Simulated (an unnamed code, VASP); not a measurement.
## Bi2Se3 in VASP and in the unnamed code

File INCAR:

```
SYSTEM = Bi2Se3
PREC     = Accurate       ! precision mode
ENCUT    = 520            ! plane-wave cutoff, eV
EDIFF    = 1E-8           ! SCF threshold, eV
ISMEAR   = -1             ! smearing method
SIGMA    = 0.03           ! smearing width, eV
LREAL    = .FALSE.        ! projectors in reciprocal space
LASPH    = .TRUE.         ! aspherical terms in the spheres
NELM     = 80             ! most SCF steps
ALGO     = Normal         ! electronic algorithm
ISIF     = 2              ! what is computed and relaxed
LWAVE    = .FALSE.        ! write WAVECAR
LCHARG   = .FALSE.        ! write CHGCAR
GGA      = PS             ! functional
LEFG     = .TRUE.       
NBANDS   = 32             ! bands
```

The input KPOINTS:

```
regular mesh
0
G
  6 6 6
  0 0 0
```

The input POSCAR:

```
Bi2Se3
1.0
    2.1336442757      1.2318600969      9.5453300000
   -2.1336442757      1.2318600969      9.5453300000
    0.0000000000     -2.4637201939      9.5453300000
Bi Se
2 3
Direct
    0.4008000000      0.4008000000      0.4008000000
    0.5992000000      0.5992000000      0.5992000000
    0.0000000000      0.0000000000      0.0000000000
    0.2117000000      0.2117000000      0.2117000000
    0.7883000000      0.7883000000      0.7883000000
```

Input for the unnamed code:

```yaml
crystal:
  lattice:
    - [2.1336442757, 1.2318600969, 9.54533]
    - [-2.1336442757, 1.2318600969, 9.54533]
    - [0.0, -2.4637201939, 9.54533]
  atoms:
    - { symbol: Bi, position: [0.4008, 0.4008, 0.4008] }
    - { symbol: Bi, position: [0.5992, 0.5992, 0.5992] }
    - { symbol: Se, position: [0.0, 0.0, 0.0] }
    - { symbol: Se, position: [0.2117, 0.2117, 0.2117] }
    - { symbol: Se, position: [0.7883, 0.7883, 0.7883] }
kpoints:
  mp_grid: { grid: [6, 6, 6] }
scf:
  occupations: { method: fermi_dirac, width: 0.03 }
hamiltonian:
  xc: pbesol
  pseudopotentials: { kind: all_electron, datasets: crystal }
output:
  forces: true
  stress: true
  eigenvalues: true
  efg: { contact_densities: true }
```

Change from the starting cell: equal xx and yy strain of +3 %, crystal datasets.

Alike in both runs: task electric field gradients; functional PBEsol; k mesh 6 × 6 × 6; occupations fermi-dirac, width 0.03 eV; no spin polarisation.

|  | VASP | unnamed code |
| --- | --- | --- |
| version | VASP 6.6.1 | unnamed code |
| potentials or method | VASP PAW PBE potentials, release 64 (Bi_d, Se), cutoff 520 eV | all-electron PAW with datasets made for the crystal, scalar-relativistic |

VASP gave:

- pressure (GPa): -3.6
- traceless stress, the component that is largest in VASP (GPa): 0.82
- rms of the force components (eV/Å): 0.093
- size of Vzz on the site where it differs most (V/Å²): 53.1

**Question.** Which values does the unnamed code return?

**Answer.** Pressure (GPa): -3.6; traceless stress, the component that is largest in VASP (GPa): 0.83; rms of the force components (eV/Å): 0.098; size of Vzz on the site where it differs most (V/Å²): 55.8.

VASP's potentials were made for PBE, not for PBEsol. Atom by atom the forces differ by 0.006 eV/Å (rms over components). The unnamed code ran all-electron here, and VASP with PAW potentials.

Spin-orbit coupling is off throughout.

Time and hardware:

|  | VASP | unnamed code |
| --- | --- | --- |
| wall time | not given | 7.3 s |
| run on | 1 core | 2 threads |
| processor | AMD EPYC 9R45 (Zen 5) | Arm Neoverse V2 |
| launch command | `mpirun -np 1 vasp_std > vasp.out` | `dft run input.yaml --threads 2 --pin off --max-ram 8192MiB --backend cpu --events-out ev --progress --plain --runs-dir out` |

Each time is that of a single run on a shared host, so it is rough. A run may also have computed things that aren't shown. The unnamed code was a development build.
